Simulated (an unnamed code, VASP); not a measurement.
## Li in VASP and in the unnamed code

```
Li
1.0
     1.57090    0.90696    7.68816
    -1.57090    0.90696    7.68816
     0.00000   -1.81392    7.68816
Li
3
Direct
  0.00000 0.00000 0.00000
  0.22200 0.22200 0.22200
  0.77800 0.77800 0.77800
```

Change from the starting cell: volume scaled by 1.04.

Alike in both runs: task single point; functional PBEsol; k mesh 12 × 12 × 12; occupations fermi-dirac, width 0.05 eV; no spin polarisation.

|  | VASP | unnamed code |
| --- | --- | --- |
| version | VASP 6.6.1 | unnamed code |
| potentials or method | VASP PAW PBE potentials, release 64 (Li_sv), cutoff 520 eV | all-electron LAPW, scalar-relativistic |

```tsv
	VASP	unnamed code	unnamed code less VASP
rms of the force components (eV/Å)	0.004	0.004	0.0000
```

VASP's potentials were made for PBE, not for PBEsol. Atom by atom the forces differ by 0.000 eV/Å (rms over components). The unnamed code ran all-electron here, and VASP with PAW potentials.

Noted on VASP's run: the cutoff is under 1.25 times that of the potentials, so the pressure is a little rough.

How long it took:

|  | VASP | unnamed code |
| --- | --- | --- |
| wall time | not given | 7.3 s |
| run on | 1 core | 1 thread |
| processor | Intel Xeon 6975P-C (Granite Rapids) | Intel Xeon Platinum 8375C (Ice Lake) |
| launch command | `mpirun -np 1 vasp_std > vasp.out` | `dft run input.yaml --threads 1 --pin off --max-ram 6144MiB --backend cpu --events-out ev --progress --plain --runs-dir out` |

Each run was timed once on a host shared with other jobs, which can slow it. A time includes anything else that the run computed. The unnamed code was a development build.
